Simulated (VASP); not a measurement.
# B10N9 in VASP: a series of runs, part 2 of 2

VASP 6.6.1.

**3. Single point, PBE, collinear spin**

File INCAR:

```
PREC = Accurate
ENCUT = 520
EDIFF = 1E-6
ISMEAR = 0
SIGMA = 0.05
LREAL = F
LASPH = T
NELM = 200
ALGO = Normal
ISIF = 2
LWAVE = F
LCHARG = F
ISPIN = 2
MAGMOM = 0 0 0 0 0.06 0 0 0 0 0.19 0 0 0 0 0 0 0 0 0
LORBIT = 11
GGA = PE
NBANDS = 56
GGA_COMPAT = F
NELMDL = -8
```

File KPOINTS:

```
Automatic mesh
0
Gamma
  2 2 1
```

File POSCAR:

```
B10N9
1.0
    7.5300000000      0.0000000000      0.0000000000
   -3.7650000000      6.5211710000      0.0000000000
    0.0000000000      0.0000000000     11.0000000000
B N
10 9
Direct
   -0.0032769422      0.0048216800      0.0846485455
   -0.0032963078      0.3378735200      0.0846988182
   -0.0033574205      0.6713082666      0.0804221818
    0.3274335819      0.0038884121      0.0870781818
    0.3195618358      0.3327563408      0.1196575455
    0.3274440270      0.6695188640      0.0871797273
    0.6632978863      0.0046411910      0.0878055455
    0.6669450004      0.3358068666      0.0891030000
    0.6669613283      0.6771431082      0.0890128182
    0.4868012731      0.4161281770      0.2479158182
    0.2160815482      0.1125216621      0.0909013636
    0.2160809719      0.4495295400      0.0909806364
    0.2181583927      0.7820546341      0.0810640000
    0.5515592112      0.1156536150      0.0894791818
    0.5570189890      0.4514897708      0.1058515455
    0.5515614193      0.7818827324      0.0894809091
    0.8843020448      0.1151422038      0.0865803636
    0.8853514501      0.4489113995      0.0799973636
    0.8853579250      0.7824332470      0.0799608182
```

Potentials or basis: VASP PAW PBE potentials, release 64 (B, N).

On the command line:

```console
$ cat potpaw_PBE.64/B/POTCAR potpaw_PBE.64/N/POTCAR > POTCAR
$ mpirun -np 1 vasp_std > vasp.out
```

OUTCAR:

```text
PREC = Accurate
   ENCUT = 520
   EDIFF = 1E-6
   ISMEAR = 0
   LREAL = F
   LASPH = T
   NELM = 200
   ISIF = 2
   ISPIN = 2
   LORBIT = 11
   GGA = PE
   NELMDL = -8

 ion  position               nearest neighbor table
   1  0.997  0.005  0.085-  11 1.43  19 1.45  17 1.45
   2  0.997  0.338  0.085-  12 1.43  18 1.45  17 1.45
   3  0.997  0.671  0.080-  13 1.44  18 1.45  19 1.45
   4  0.327  0.004  0.087-  11 1.44  13 1.45  14 1.46
   5  0.320  0.333  0.120-  12 1.47  11 1.47  15 1.56  10 1.78
   6  0.327  0.670  0.087-  12 1.44  13 1.45  16 1.46
   7  0.663  0.005  0.088-  17 1.44  14 1.45  16 1.45
   8  0.667  0.336  0.089-  18 1.43  14 1.44  15 1.48
   9  0.667  0.677  0.089-  19 1.43  16 1.44  15 1.48
  10  0.487  0.416  0.248-  15 1.63   5 1.78
  11  0.216  0.113  0.091-   1 1.43   4 1.44   5 1.47
  12  0.216  0.450  0.091-   2 1.43   6 1.44   5 1.47
  13  0.218  0.782  0.081-   3 1.44   6 1.45   4 1.45
  14  0.552  0.116  0.089-   8 1.44   7 1.45   4 1.46
  15  0.557  0.451  0.106-   8 1.48   9 1.48   5 1.56  10 1.63
  16  0.552  0.782  0.089-   9 1.44   7 1.45   6 1.46
  17  0.884  0.115  0.087-   7 1.44   2 1.45   1 1.45
[... 652 lines left out ...]

 VOLUME and BASIS-vectors are now :
 -----------------------------------------------------------------------------
  energy-cutoff  :      520.00
  volume of cell :      540.15
      direct lattice vectors                 reciprocal lattice vectors
     7.530000000  0.000000000  0.000000000     0.132802125  0.076673346  0.000000000
    -3.765000000  6.521171000  0.000000000     0.000000000  0.153346692  0.000000000
     0.000000000  0.000000000 11.000000000     0.000000000  0.000000000  0.090909091

 POSITION                                       TOTAL-FORCE (eV/Angst)
 -----------------------------------------------------------------------------------
      7.48717      0.03144      0.93113        -0.006615     -0.001674     -0.000840
      6.23308      2.20333      0.93169        -0.001362     -0.000590     -0.001792
      4.97724      4.37772      0.88464        -0.000783     -0.000100     -0.002601
      2.45094      0.02536      0.95786         0.000649      0.001902      0.003286
      1.15347      2.16996      1.31623         0.010182      0.005592     -0.000835
     -0.05508      4.36605      0.95898         0.000666     -0.003456     -0.006932
[... 11 lines left out ...]
      4.97655      2.92743      0.87997        -0.002887     -0.003307      0.003369
      3.72088      5.10238      0.87957        -0.001329     -0.002669     -0.000636
 -----------------------------------------------------------------------------------
    total drift:                                0.000153     -0.000029      0.000103

  FREE ENERGIE OF THE ION-ELECTRON SYSTEM (eV)
  ---------------------------------------------------
  free  energy   TOTEN  =      -159.4968787036 eV

  energy  without entropy=     -159.4968787036  energy(sigma->0) =     -159.49687870

 total charge

# of ion       s       p       d       tot
------------------------------------------
    1        0.743   1.428   0.000   2.171
    2        0.743   1.428   0.000   2.171
    3        0.741   1.416   0.000   2.158
    4        0.740   1.417   0.000   2.157
    5        0.698   1.413   0.000   2.111
    6        0.740   1.417   0.000   2.157
[... 11 lines left out ...]
   18        1.226   2.798   0.000   4.024
   19        1.226   2.798   0.000   4.024
--------------------------------------------------
tot         18.500  38.627   0.000  57.127

 magnetization (x)

# of ion       s       p       d       tot
------------------------------------------
    1        0.000   0.004   0.000   0.005
    2        0.000   0.004   0.000   0.004
    3        0.000   0.003   0.000   0.003
    4        0.000   0.005   0.000   0.006
    5        0.014   0.116   0.000   0.130
    6        0.000   0.005   0.000   0.006
[... 11 lines left out ...]
   18       -0.000   0.001   0.000   0.001
   19       -0.000   0.001   0.000   0.001
--------------------------------------------------
tot          0.054   0.507   0.000   0.561
```

Wall time 16 min (1 thread of Oxide Virtual Turin-like, shared host); peak memory 0.8 GiB.

Results:

```yaml
Free_energy: -159.4969 eV
Largest_force: 0.016 eV/Å
Band_gap_on_the_k_mesh: 1.15 eV (least direct gap 1.20 eV)
Net_moment: 1.00 μB per cell
Site_moments: B +0.01, +0.00, +0.13, +0.30 (each value once); N +0.02, +0.00, +0.01, +0.03 (each value once) μB
Valence_electrons_inside_the_program's_atomic_spheres: B 2.17, 2.16, 2.11, 1.61 (each value once); N 4.02, 4.01, 3.99 (each value once)
```

Forces on the atoms (eV/Å):
```
B   -0.007 -0.002 -0.001
B   -0.001 -0.001 -0.002
B   -0.001  0.000 -0.003
B    0.001  0.002  0.003
B    0.010  0.006 -0.001
B    0.001 -0.003 -0.007
B   -0.002 -0.003 -0.005
B    0.007 -0.008 -0.011
B   -0.005 -0.001  0.001
B    0.000  0.002  0.012
N    0.003 -0.004  0.000
N   -0.004  0.004  0.004
N   -0.001  0.003  0.001
N    0.000  0.000  0.000
N    0.000  0.007  0.005
N    0.001  0.003 -0.001
N    0.003  0.001  0.000
N   -0.003 -0.003  0.003
N   -0.001 -0.003 -0.001
```

Levels at points of the mesh, in eV from the valence-band top:
Spin up:
```tsv
k point	band 34	band 35	band 36	band 37	band 38	band 39	band 40	band 41	band 42	band 43
(0.00, 0.00, 0.00)	-3.36	-2.46	-1.92	-1.79	-0.07	1.38	2.79	3.12	3.28	4.28
(0.50, 0.00, 0.00)	-3.09	-2.93	-2.91	-1.70	0.00	1.30	2.66	3.24	3.52	3.80
(0.00, 0.50, 0.00)	-3.07	-3.01	-2.79	-1.71	-0.06	1.15	2.98	3.31	3.54	3.56
(0.50, 0.50, 0.00)	-3.07	-3.02	-2.79	-1.71	-0.06	1.15	2.98	3.31	3.55	3.56
```
Spin down:
```csv
k point,band 33,band 34,band 35,band 36,band 37,band 38,band 39,band 40,band 41,band 42
"(0.00, 0.00, 0.00)",-3.43,-3.34,-2.38,-1.88,-1.33,1.15,1.64,2.83,3.17,3.42
"(0.50, 0.00, 0.00)",-3.09,-3.07,-2.89,-2.84,-1.25,1.20,1.55,2.71,3.27,3.56
"(0.00, 0.50, 0.00)",-3.15,-3.05,-2.99,-2.72,-1.27,1.17,1.40,3.03,3.36,3.57
"(0.50, 0.50, 0.00)",-3.14,-3.04,-2.99,-2.72,-1.27,1.17,1.40,3.03,3.36,3.57
```

Caveat: the k points lie up to 0.48 Å⁻¹ apart; there is no dipole correction, which matters where the two faces differ.
